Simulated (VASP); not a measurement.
# BN (P6_3/mmc) in VASP: a series of runs

Runs on BN. Level: LDA. Tasks: single point.

Program: VASP 6.6.1. These are calculated values, not measurements. Logs are shortened: lines on timing, memory, paths and dates and some standing lists are left out, and cuts for length are marked.

### 1 The cell of the first run

It takes space group P6_3/mmc (No. 194, hexagonal). The conventional cell has a = 2.531 Å, b = 2.531 Å, c = 6.723 Å, α = 90.00°, β = 90.00°, γ = 120.00°. Within 1.9 Å of B (site symmetry -6m2) lie 3 N at 1.46 Å. N (site symmetry -6m2) has 3 B at 1.46 Å within 1.9 Å.

### 2 Single point, LDA

File INCAR:

```
SYSTEM = BN
ALGO     = Normal         ! electronic algorithm
EDIFF    = 1E-6           ! SCF threshold, eV
ENCUT    = 600            ! plane-wave cutoff, eV
GGA      = CA             ! functional
GGA_COMPAT= .False.      
ISIF     = 2              ! what is computed and relaxed
ISMEAR   = 0              ! smearing method
LASPH    = .True.         ! aspherical terms in the spheres
LCHARG   = .False.        ! write CHGCAR
LREAL    = .False.        ! projectors in reciprocal space
LWAVE    = .False.        ! write WAVECAR
NBANDS   = 16             ! bands
NELM     = 120            ! most SCF steps
PREC     = Accurate       ! precision mode
SIGMA    = 0.01           ! smearing width, eV
```

File KPOINTS:

```
k-points
0
Gamma
  12 12 4
  0 0 0
```

File POSCAR:

```
BN
1.0
    2.5311153490      0.0000000000      0.0000000000
   -1.2655576745      2.1920101873      0.0000000000
    0.0000000000      0.0000000000      6.7230218559
B N
2 2
Direct
    0.3333333333      0.6666666667      0.2500000000
    0.6666666667      0.3333333333      0.7500000000
    0.3333333333      0.6666666667      0.7500000000
    0.6666666667      0.3333333333      0.2500000000
```

Potentials or basis: VASP PAW LDA potentials, release 64 (B, N).

Launch:

```sh
cat potpaw_LDA.64/B/POTCAR potpaw_LDA.64/N/POTCAR > POTCAR
mpirun -np 1 vasp_std > vasp.out
```

OUTCAR:

```text
SYSTEM = BN
   EDIFF = 1E-6
   ENCUT = 600
   GGA = CA
   ISIF = 2
   ISMEAR = 0
   LASPH = .True.
   LREAL = .False.
   NELM = 120
   PREC = Accurate

 ion  position               nearest neighbor table
   1  0.333  0.667  0.250-   4 1.46   4 1.46   4 1.46
   2  0.667  0.333  0.750-   3 1.46   3 1.46   3 1.46
   3  0.333  0.667  0.750-   2 1.46   2 1.46   2 1.46
   4  0.667  0.333  0.250-   1 1.46   1 1.46   1 1.46

  LATTYP: Found a hexagonal cell.
 ALAT       =     2.5311153490
 C/A-ratio  =     2.6561499295

  Lattice vectors:

 A1 = (   2.5311153490,   0.0000000000,   0.0000000000)
 A2 = (  -1.2655576745,   2.1920101873,   0.0000000000)
 A3 = (   0.0000000000,   0.0000000000,   6.7230218559)

Analysis of symmetry for initial positions (statically):
=====================================================================
 Subroutine PRICEL returns:
 Original cell was already a primitive cell.

 Routine SETGRP: Setting up the symmetry group for a
 hexagonal supercell.

 Subroutine GETGRP returns: Found 24 space group operations
 (whereof 12 operations were pure point group operations)
 out of a pool of 24 trial point group operations.

The static configuration has the point symmetry D_3d.
 The point group associated with its full space group is D_6h.

Analysis of symmetry for dynamics (positions and initial velocities):
=====================================================================
 Subroutine PRICEL returns:
 Original cell was already a primitive cell.

 Routine SETGRP: Setting up the symmetry group for a
 hexagonal supercell.

 Subroutine GETGRP returns: Found 24 space group operations
 (whereof 12 operations were pure point group operations)
 out of a pool of 24 trial point group operations.

The dynamic configuration has the point symmetry D_3d.
 The point group associated with its full space group is D_6h.

 Subroutine INISYM returns: Found 24 space group operations
 (whereof 12 operations are pure point group operations),
 and found     1 'primitive' translations

----------------------------------------------------------------------------------------

                                     Primitive cell

  volume of cell :      37.3009

  direct lattice vectors                    reciprocal lattice vectors
     2.531115349  0.000000000  0.000000000     0.395082745  0.228101130  0.000000000
    -1.265557674  2.192010187  0.000000000     0.000000000  0.456202259  0.000000000
     0.000000000  0.000000000  6.723021856     0.000000000  0.000000000  0.148742637

  length of vectors
     2.531115349  2.531115345  6.723021856     0.456202259  0.456202259  0.148742637

  position of ions in fractional coordinates (direct lattice)
     0.333333333  0.666666667  0.250000000
     0.666666667  0.333333333  0.750000000
     0.333333333  0.666666667  0.750000000
     0.666666667  0.333333333  0.250000000

  ion indices of the primitive-cell ions
   primitive index   ion index
                 1           1
                 2           2
                 3           3
                 4           4

----------------------------------------------------------------------------------------

 KPOINTS: k-points

Automatic generation of k-mesh.
 Grid dimensions read from file:
 generate k-points for:   12   12    4

 Generating k-lattice:

  Cartesian coordinates                     Fractional coordinates (reciprocal lattice)
     0.032923562  0.019008427  0.000000000     0.083333333 -0.000000000  0.000000000
     0.000000000  0.038016855  0.000000000     0.000000000  0.083333333  0.000000000
     0.000000000  0.000000000  0.037185659     0.000000000  0.000000000  0.250000000

  Length of vectors
     0.038016855  0.038016855  0.037185659

  Shift w.r.t. Gamma in fractional coordinates (k-lattice)
     0.000000000  0.000000000  0.000000000

 Subroutine IBZKPT returns following result:
 ===========================================

 Found     57 irreducible k-points:

 Following reciprocal coordinates:
            Coordinates               Weight
  0.000000  0.000000  0.000000      1.000000
  0.083333  0.000000  0.000000      6.000000
  0.166667  0.000000  0.000000      6.000000
  0.250000  0.000000  0.000000      6.000000
  0.333333 -0.000000  0.000000      6.000000
  0.416667  0.000000  0.000000      6.000000
[... 16 lines left out ...]
  0.250000  0.000000  0.250000     12.000000
  0.333333 -0.000000  0.250000     12.000000
 [... further k-points ...]
   k-points           NKPTS =     57   k-points in BZ     NKDIM =     57   number of bands    NBANDS=     16
   number of dos      NEDOS =    301   number of ions     NIONS =      4
   total plane-waves  NPLWV =  21600
   dimension x,y,z NGX =    20 NGY =   20 NGZ =   54
   dimension x,y,z NGXF=    40 NGYF=   40 NGZF=  108
   ions per type =               2   2
   NGX,Y,Z   is equivalent  to a cutoff of  13.14, 13.14, 13.35 a.u.
   NGXF,Y,Z  is equivalent  to a cutoff of  26.27, 26.27, 26.71 a.u.
 SYSTEM =  BN
   PREC   = accura    normal or accurate (medium, high low for compatibility)
   ISTART =      0    job   : 0-new  1-cont  2-samecut
   ICHARG =      2    charge: 1-file 2-atom 10-const
   ISPIN  =      1    spin polarized calculation?
   LNONCOLLINEAR =      F non collinear calculations
   LSORBIT =      F    spin-orbit coupling
   LASPH  =      T    aspherical Exc in radial PAW
   ENCUT  =  600.0 eV  44.10 Ry    6.64 a.u.   5.06  5.06 13.43*2*pi/ulx,y,z
   NELM   =    120;   NELMIN=  2; NELMDL= -5     # of ELM steps
   EDIFF  = 0.1E-05   stopping-criterion for ELM
   LREAL  =      F    real-space projection
   EDIFFG = 0.1E-04   stopping-criterion for IOM
   NSW    =      0    number of steps for IOM
   IBRION =     -1    ionic relax: 0-MD 1-quasi-New 2-CG
   NFREE  =      0    steps in history (QN), initial steepest desc. (CG)
   ISIF   =      2    stress and relaxation
   ISYM   =      2    0-nonsym 1-usesym 2-fastsym
   POTIM  = 0.5000    time-step for ionic-motion
   TEBEG  =    0.0;   TEEND  =   0.0 temperature during run
   PSTRESS=    0.0 pullay stress
   NELECT =      16.0000    total number of electrons
   NUPDOWN=      -1.0000    fix difference up-down
   EMIN   =  10.00;   EMAX   =-10.00  energy-range for DOS
   EFERMI =   0.00;   METHOD = LEGACY
   ISMEAR =     0;   SIGMA  =   0.01  broadening in eV -4-tet -1-fermi 0-gaus
   EFERMI_NEDOS =   21; number of points for ismear=-14 and -15
   IALGO  =     38    algorithm
   IMIX   =      4    mixing-type and parameters
     AMIX     =   0.40;   BMIX     =  1.00
     AMIX_MAG =   1.60;   BMIX_MAG =  1.00
  volume/ion in A,a.u.               =       9.33        62.93
  Fermi-wavevector in a.u.,A,eV,Ry     =   1.234644  2.333139 20.739990  1.524346
  Thomas-Fermi vector in A             =   2.369326
   LORBIT       =      0    0 simple, 1 ext, 2 COOP (PROOUT), +10 PAW based schemes
   GGA     = CA    functional components
   LHFCALC =     F    Hartree Fock is set to
   AEXX    =    0.0000 exact exchange contribution
   IVDW    =     0    specifies the selected vdW correction
   LEPSILON=     F    determine dielectric tensor
   LRPA    =     F    only Hartree local field effects (RPA)
 non-spin polarized calculation
 Gauss-broadening in eV      SIGMA  =   0.01
  energy-cutoff  :      600.00
  volume of cell :       37.30
 maximum number of plane-waves:      1263
   NGX = 11   NGY = 11   NGZ = 27

 number of electron      16.0000001 magnetization

 Free energy of the ion-electron system (eV)
  ---------------------------------------------------
  ext. energy  EPLUGINS =         0.00000000
  ---------------------------------------------------
  free energy    TOTEN  =       -38.51985410 eV

  energy without entropy =      -38.51985410  energy(sigma->0) =      -38.51985410

 E-fermi :   1.9942     XC(G=0): -10.3765

 val. band max:        1.9062958468   @ k =   0.3333   0.3333   0.5000
 cond. band min:       5.9503596122   @ k =   0.5000   0.0000   0.0000
 fundamental gap:      4.0440637654
 Fermi energy:         1.9942194587

 k-point     1 :       0.0000    0.0000    0.0000
  band No.  band energies     occupation
      1     -15.4813      2.00000
      2     -15.1912      2.00000
      3      -4.2129      2.00000
      4      -2.1011      2.00000
      5       0.5289      2.00000
      6       0.5289      2.00000
[... 8 lines left out ...]
     15      13.6412      0.00000
     16      14.3769      0.00000

 k-point     2 :       0.0833    0.0000    0.0000
  band No.  band energies     occupation
      1     -15.3484      2.00000
      2     -15.0629      2.00000
      3      -4.0299      2.00000
      4      -1.9373      2.00000
      5      -0.0113      2.00000
      6       0.0190      2.00000
[... 8 lines left out ...]
     15      13.9022      0.00000
     16      14.1322      0.00000

 k-point     3 :       0.1667    0.0000    0.0000
  band No.  band energies     occupation
      1     -14.9570      2.00000
      2     -14.6855      2.00000
      3      -3.4873      2.00000
      4      -1.4560      2.00000
      5      -1.3840      2.00000
      6      -1.3471      2.00000
[... 8 lines left out ...]
     15      15.2197      0.00000
     16      15.3089      0.00000

 k-point     4 :       0.2500    0.0000    0.0000
  band No.  band energies     occupation
      1     -14.3327      2.00000
      2     -14.0858      2.00000
      3      -3.1312      2.00000
      4      -3.0732      2.00000
      5      -2.6092      2.00000
      6      -1.0515      2.00000
[... 8 lines left out ...]
     15      16.5446      0.00000
     16      17.3826      0.00000
[... 324 lines left out ...]
 k-point    22 :       0.1667    0.0000    0.2500
  band No.  band energies     occupation
      1     -14.9192      2.00000
      2     -14.7273      2.00000
      3      -3.2430      2.00000
      4      -1.8461      2.00000
      5      -1.3719      2.00000
      6      -1.3263      2.00000
[... 8 lines left out ...]
     15      15.2138      0.00000
     16      15.2919      0.00000

 k-point    23 :       0.2500    0.0000    0.2500
  band No.  band energies     occupation
      1     -14.2981      2.00000
      2     -14.1236      2.00000
      3      -3.1372      2.00000
      4      -3.0886      2.00000
      5      -2.3555      2.00000
      6      -1.0436      2.00000
[... 8 lines left out ...]
     15      17.3972      0.00000
     16      17.4746      0.00000

 k-point    24 :       0.3333   -0.0000    0.2500
  band No.  band energies     occupation
      1     -13.5110      2.00000
      2     -13.3645      2.00000
      3      -4.8659      2.00000
      4      -4.8101      2.00000
      5      -1.6544      2.00000
      6      -1.6126      2.00000
[... 8 lines left out ...]
     15      18.0266      0.00000
     16      19.8132      0.00000

 [... further k-points ...]

------------------------ aborting loop because EDIFF is reached ----------------------------------------

  FORCE on cell =-STRESS in cart. coord.  units (eV):
  Direction    XX          YY          ZZ          XY          YZ          ZX
  --------------------------------------------------------------------------------------
  -------------------------------------------------------------------------------------
  Total       -3.9001566     -3.9001566     -0.2494253      0.0000000     -0.0000000      0.0000000
  in kB     -167.5226750   -167.5226743    -10.7135163      0.0000000     -0.0000000      0.0000000
  external PRESSURE =    -115.2529552 kB  Pullay stress =       0.0000000 kB

 VOLUME and BASIS-vectors are now :
 -----------------------------------------------------------------------------
  energy-cutoff  :      600.00
  volume of cell :       37.30
      direct lattice vectors                 reciprocal lattice vectors
     2.531115349  0.000000000  0.000000000     0.395082745  0.228101130  0.000000000
    -1.265557674  2.192010187  0.000000000     0.000000000  0.456202259  0.000000000
     0.000000000  0.000000000  6.723021856     0.000000000  0.000000000  0.148742637

 POSITION                                       TOTAL-FORCE (eV/Angst)
 -----------------------------------------------------------------------------------
     -0.00000      1.46134      1.68076         0.000000      0.000000      0.000000
      1.26556      0.73067      5.04227        -0.000000     -0.000000      0.000000
     -0.00000      1.46134      5.04227        -0.000000     -0.000000      0.000000
      1.26556      0.73067      1.68076         0.000000      0.000000      0.000000
 -----------------------------------------------------------------------------------
    total drift:                               -0.000000      0.000000      0.000000

  FREE ENERGIE OF THE ION-ELECTRON SYSTEM (eV)
  ---------------------------------------------------
  free  energy   TOTEN  =       -38.5198540997 eV

  energy  without entropy=      -38.5198540997  energy(sigma->0) =      -38.51985410
```

Wall time 24 s (1 thread of Intel Xeon 8481C, shared host); peak memory 0.16 GiB.

What came out:

```yaml
Free_energy: -38.5199 eV
Pressure: -11.5 GPa
Band_gap_on_the_k_mesh: 4.04 eV (least direct gap 4.42 eV)
```

Caveat: the stress differs along the axes, from -17 to -1 GPa.

### 3 Single point, LDA

This run uses another cell than the first one, of 8.61 Å³/atom.

File INCAR:

```
  PREC = Accurate
  ENCUT = 600
  EDIFF = 1E-6
  ISMEAR = 0
  SIGMA = 0.01
  LREAL = F
  LASPH = T
  NELM = 120
  ALGO = Normal
  ISIF = 2
  LWAVE = F
  LCHARG = F
  NBANDS = 16
  GGA_COMPAT = F
```

File KPOINTS:

```
Automatic mesh
0
Gamma
  12 12 4
```

File POSCAR:

```
BN
1.0
    2.4644758610      0.0000000000      0.0000000000
   -1.2322379305      2.1342986980      0.0000000000
    0.0000000000      0.0000000000      6.5460173847
B N
2 2
Direct
    0.3333333333      0.6666666667      0.2500000000
    0.6666666667      0.3333333333      0.7500000000
    0.3333333333      0.6666666667      0.7500000000
    0.6666666667      0.3333333333      0.2500000000
```

Potentials or basis: VASP PAW LDA potentials, release 64 (B, N).

Launch:

```sh
cat potpaw_LDA.64/B/POTCAR potpaw_LDA.64/N/POTCAR > POTCAR
mpirun -np 1 vasp_std > vasp.out
```

It took 17 s on 1 thread of Intel Xeon 8481C, shared host; peak memory 0.15 GiB.

It converged, with:

```yaml
Free_energy: -38.5566 eV
Pressure: 8.0 GPa
Band_gap_on_the_k_mesh: 4.12 eV (least direct gap 4.57 eV)
```

Stress tensor (GPa, compression positive):
```
12.20  0.00  0.00
 0.00 12.20  0.00
 0.00  0.00 -0.46
```

Levels at points of the mesh, in eV from the valence-band top:
```tsv
k point	band 5	band 6	band 7	band 8	band 9	band 10	band 11	band 12
(0.00, 0.00, 0.00)	-1.28	-1.28	-1.24	-1.24	5.02	10.36	11.83	11.83
(0.50, 0.00, 0.00)	-4.23	-4.16	-1.57	-0.45	4.12	5.68	9.90	10.45
(0.00, 0.00, 0.50)	-1.26	-1.26	-1.26	-1.26	7.57	7.57	11.89	11.89
(0.50, 0.00, 0.50)	-4.20	-4.20	-0.98	-0.98	4.64	4.64	10.41	10.41
```

Caveat: the stress differs along the axes, from -0 to 12 GPa.
